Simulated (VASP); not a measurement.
Set up this calculation in VASP 6.6.1, as the native input.

```yaml
Task: single point
Functional: PBE
Dispersion: D3(BJ)
Potentials_or_basis: VASP PAW PBE potentials, release 64 (O, H, C)
Cutoff: 520 eV
k_mesh: 1 × 1 × 1
Occupations: fermi-dirac, width 0.05 eV
Spin: no spin polarisation
Dipole_correction: no
Further_INCAR_settings: ALGO = Normal; EDIFF = 1e-06; NBANDS = 48
```

The structure of H12CO8 lies in POSCAR:

```
H12CO8
1.0
    6.2658270000      0.0000000000      0.0000000000
    0.0000000000      6.2658270000      0.0000000000
    0.0000000000      0.0000000000      6.2658270000
O H C
8 12 1
Direct
    0.4738720044      0.4423837428      0.3344969467
    0.2378456986      1.1165325822      0.8156944008
    0.9506326938      0.9229747326      0.0982791258
    0.2050168318      0.6029052510      0.9692575298
    0.0701264175      0.2701798182      0.4473312142
    0.5264109590      0.8312390368      1.0946519909
    0.7682784731      0.4815326054      0.8321806523
    0.8553060913      0.7953459296      0.6460120907
    0.5288687351      0.5847911217      0.2958428313
    0.5952765692      0.3541431961      0.3626656146
    0.1801517980      1.1837224360      0.6885284257
    0.3333318970      1.0109120472      0.7625170628
    1.0206793134      0.9918243833     -0.0216092784
    0.7997507751      0.8878476855      0.0653545015
    0.2287327754      0.4482887893      1.0058368991
    0.1100892189      0.6777876248      1.0697550379
    0.1974519884      0.3268363458      0.3703421751
    0.0149860505      0.1553506026      0.3632242001
    0.4333984963      0.9634482408      1.1125267263
    0.4262805213      0.7172556791      1.0427195006
    0.7992241088      0.6458046161      0.7427431367
```

The input as run:

INCAR

```
PREC = Accurate ; ENCUT = 520
EDIFF = 1E-6 ; ISMEAR = -1
SIGMA = 0.05 ; LREAL = False
LASPH = True ; NELM = 120
ALGO = Normal ; ISIF = 2
LWAVE = False ; LCHARG = False
GGA = PE ; IVDW = 12
NBANDS = 48 ; GGA_COMPAT = False
```

KPOINTS

```
regular mesh
0
Gamma
  1 1 1
```

Potentials or basis: VASP PAW PBE potentials, release 64 (O, H, C).

Run with:

```console
$ cat potpaw_PBE.64/O/POTCAR potpaw_PBE.64/H/POTCAR potpaw_PBE.64/C/POTCAR > POTCAR
$ mpirun -np 1 vasp_gam > vasp.out
```

It gave:

```yaml
Pressure: -0.1 GPa
Largest_force: 2.229 eV/Å
Dispersion_energy_per_atom: -0.035 eV
```

Caveat: the k points lie up to 1.00 Å⁻¹ apart, too coarse for converged energies, forces and pressures; the atoms stand as in a frame of molecular dynamics.

Run time: 25 s on 1 thread of Intel(R) Xeon(R) Processor (Emerald Rapids), with other jobs on the host, peak memory 0.34 GiB.
